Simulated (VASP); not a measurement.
Input of a VASP 6.6.1 run:

The input INCAR:

```
SYSTEM = Gd
  PREC = Accurate
  ENCUT = 520
  EDIFF = 1E-7
  ISMEAR = 1
  SIGMA = 0.6
  LREAL = .FALSE.
  LASPH = .TRUE.
  NELM = 150
  ALGO = Normal
  ISIF = 2
  LWAVE = .FALSE.
  LCHARG = .FALSE.
  ISPIN = 2
  MAGMOM = 7.214 7.214
  LORBIT = 11
  LMAXMIX = 6
  GGA = CA
  NBANDS = 29
```

KPOINTS

```
regular mesh
0
G
  10 10 6
  0 0 0
```

POSCAR

```
Gd
1.0
    3.4841536640      0.0000000000      0.0000000000
   -1.7420768320      3.0173655837      0.0000000000
    0.0000000000      0.0000000000      5.5867162136
Gd
2
Direct
    0.3333333333      0.6666666667      0.2500000000
    0.6666666667      0.3333333333      0.7500000000
```

Potentials or basis: VASP PAW PBE potentials, release 64 (Gd).

The run is started by

```bash
$ cat potpaw_PBE.64/Gd/POTCAR > POTCAR
$ mpirun -np 1 vasp_std > vasp.out
```

**Question.** Estimate the pressure.

**Answer.** -0.6 GPa.

**Question.** What does it give for the net moment?

**Answer.** 14.48 μB per cell.

Stress tensor (GPa, compression positive):
```
-0.52  0.00  0.00
 0.00 -0.52  0.00
 0.00  0.00 -0.83
```

Caveat: so wide a smearing shifts energies and pressures; the PAW data sets were made with another functional, which shifts forces and pressure a little. The state reached can hang on the start; a lower one may exist.

The LDA single point behind this (2 atoms in its input) took 10 min on one MPI rank of AMD EPYC 7R43 (Zen 3). The host was shared with other jobs.
